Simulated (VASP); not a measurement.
The system is Al3B2W.

```xyz
6
Lattice="2.7085 0.0000 0.0000 -1.3543 2.3456 0.0000 0.0000 0.0000 11.6775" Properties=species:S:1:pos:R:3 pbc="T T T"
Al    1.3543    0.7819   10.0671
Al    1.3543    0.7819    7.4171
Al    0.0000    0.0000    4.3164
B     0.0000    0.0000    8.7433
B     1.3543    0.7819    3.0024
W     0.0000    0.0000    1.4860
```

The cell was generated, and may not be a known phase.

* Program: VASP 6.6.1
* Task: relaxation of cell and atoms
* Functional: PBE
* Potentials or basis: VASP PAW PBE potentials, release 64 (Al, B, W_sv)
* Cutoff: 500 eV
* k mesh: 7 × 7 × 2
* Occupations: gaussian, width 0.2 eV
* Spin: no spin polarisation

At the start: pressure 30.6 GPa; volume 12.36 Å³/atom.

Question: How do energy, volume and symmetry change on relaxing?

Answer: Over 14 steps the energy falls by 568.9 meV/atom and the volume is 13.33 Å³/atom (+7.8 %); space group P3m1 (No. 156, to 0.1 Å) before and after.

Step by step:
```
step  energy change (eV)  largest force (eV/Å)  pressure (GPa)  volume (Å³)
   1              0.0000                3.0728           30.56        74.19
   2             -1.0179                1.7292          -19.86       102.02
   3             -1.8790                1.4346           -6.86        88.83
   4             -2.7382                1.5675           -3.83        85.66
   5             -3.0385                2.6081            1.22        82.74
   6             -3.3359                0.5158           -2.52        82.22
   7             -3.3370                0.6615           -2.41        82.26
   8             -3.3871                0.1755            0.84        79.72
   9             -3.3875                0.1788            1.16        79.49
  10             -3.3996                0.2803           -0.45        80.10
  11             -3.3998                0.3288           -0.70        80.19
  12             -3.4094                0.2262           -0.28        80.06
  13             -3.4113                0.1785            0.00        79.97
  14             -3.4134                0.0651            0.25        79.98
```

Final structure:
```yaml
crystal:
  lattice:
    - [3.05160, 0.00000, 0.00000]
    - [-1.52580, 2.64276, 0.00000]
    - [0.00000, 0.00000, 9.91683]
  atoms:
    - { symbol: Al, position: [0.66667, 0.33333, 0.89241] }
    - { symbol: Al, position: [0.66667, 0.33333, 0.61601] }
    - { symbol: Al, position: [0.00000, 0.00000, 0.38184] }
    - { symbol: B, position: [0.00000, 0.00000, 0.75560] }
    - { symbol: B, position: [0.66667, 0.33333, 0.24297] }
    - { symbol: W, position: [0.00000, 0.00000, 0.11118] }
```

Caveat: the k points lie up to 0.34 Å⁻¹ apart in the final cell, too coarse for converged energies and pressures of a metal; a cell axis changed by over 15 % at a fixed basis, so the end point is rough; the relaxation stopped at a loose force limit of 0.08 eV/Å, so its end isn't a converged minimum.

Timing: the PBE cell relaxation behind this (6 atoms in its input) needed 5.9 min of wall time on one MPI rank of Intel Xeon Platinum 8259CL (Skylake/Cascade Lake). The command was `mpirun -np 1 vasp_std > vasp.out`. The host was shared, so the time is rough.
